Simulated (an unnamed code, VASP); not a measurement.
# TlMo in VASP and in the unnamed code

POSCAR

```
TlMo
1.0
    3.4247047600      0.0000000000      0.0000000000
    0.0000000000      3.4247047600      0.0000000000
    0.0000000000      0.0000000000      3.4247047600
Mo Tl
1 1
Direct
    0.5000000000      0.5000000000      0.5000000000
    0.0000000000      0.0000000000      0.0000000000
```

INCAR.step1

```
PREC = Accurate
ENCUT = 550
ISMEAR = 0
SIGMA = 0.0281
LREAL = False
LASPH = True
NELM = 120
NBANDS = 20
GGA = PE
ALGO = Normal
EDIFF = 1E-5
LWAVE = True
LCHARG = False
GGA_COMPAT = False
```

INCAR.step2

```
PREC = Accurate
ENCUT = 550
EDIFF = 1E-6
ISMEAR = 0
SIGMA = 0.0281
LREAL = False
LASPH = True
NELM = 120
ALGO = Normal
ISIF = 2
LWAVE = False
LCHARG = False
METAGGA = R2SCAN
LMIXTAU = True
NBANDS = 20
ISTART = 1
GGA_COMPAT = False
```

The input KPOINTS:

```
regular mesh
0
Gamma
  5 5 5
```

Input for the unnamed code:

```yaml
crystal:
  lattice:
    - [3.42470476, 0.0, 0.0]
    - [0.0, 3.42470476, 0.0]
    - [0.0, 0.0, 3.42470476]
  atoms:
    - { symbol: Mo, position: [0.5, 0.5, 0.5] }
    - { symbol: Tl, position: [0.0, 0.0, 0.0] }
  symmetry: { tolerance: 0.0003 }
kpoints:
  mp_grid: { grid: [5, 5, 5], shift: [0, 0, 0] }
magnetization:
  spin_polarized: false
scf:
  occupations: { method: gaussian, width: 0.0281 }
hamiltonian:
  pseudopotentials: { kind: paw }
  xc: r2scan
basis:
  ecutwfc: 500
output:
  forces: true
  stress: true
  eigenvalues: true
  write_density: true
  write_potential: true
  elf: true
  volumetric_format: npy
```

Alike in both runs: task single point; functional r2SCAN; k mesh 5 × 5 × 5; occupations gaussian, width 0.0281 eV; no spin polarisation.

```csv
,VASP,unnamed code
version,VASP 6.6.1,unnamed code
potentials or method,"VASP PAW PBE potentials, release 64 (Mo_sv, Tl_d)",PAW plane waves
plane-wave cutoff (eV),550,500
valence electrons in the cell,27,27
```

```csv
,VASP,unnamed code,unnamed code less VASP
gap on the k mesh at the Fermi level (eV),none,none,-
pressure (GPa),-9.3,-9.6,-0.34
```

VASP's potentials were made for PBE, not for r2SCAN. A gap of «none» marks a metal or a gap that the smearing closes.

The k mesh is coarse, so the values compare programs but aren't converged. Spin-orbit coupling is off throughout.

Cost of the runs:

- unnamed code: 1.5 s of wall time on 1 thread of an Intel Xeon 6975P-C (Granite Rapids), started by `dft run input.yaml --threads 1 --pin off --max-ram 2560MiB --backend cpu --events-out ev --progress --plain --runs-dir out`.

Each time is that of a single run on a host shared with other jobs, which can slow it. A run may also have computed things that aren't shown. The unnamed code was a development build.
